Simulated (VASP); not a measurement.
SnO2, 6 atoms in the cell. The typed cell holds 6 atoms: a = 4.753 Å, b = 4.753 Å, c = 3.341 Å, α = 90.00°, β = 90.00°, γ = 90.00°.  This cell differs from its parent crystal: atoms shifted along a free coordinate, c/a of the conventional cell at fixed volume 0.7029.

```yaml
Program: VASP 6.6.1
Task: single point
Functional: PBE
Potentials_or_basis: VASP PAW PBE potentials, release 64 (Sn_d, O)
Cutoff: 520 eV
k_mesh: 6 × 6 × 8
Occupations: gaussian, width 0.05 eV
Spin: no spin polarisation
Dipole_correction: no
Further_INCAR_settings: ALGO = Normal; EDIFF = 1e-06; NBANDS = 35
```

Potentials or basis: VASP PAW PBE potentials, release 64 (Sn_d, O).

Command:

```console
$ cat potpaw_PBE.64/Sn_d/POTCAR potpaw_PBE.64/O/POTCAR > POTCAR
$ mpirun -np 1 vasp_std > vasp.out
```

Hardware: 1 thread of Oxide Virtual Turin-like Processor, with other jobs on the host.

Q: Estimate the wall time of this run.

A: Run time: 4.6 min on 1 thread of Oxide Virtual Turin-like Processor, on a shared host, peak memory 0.26 GiB. Counts: scf iterations 14, k points 80.
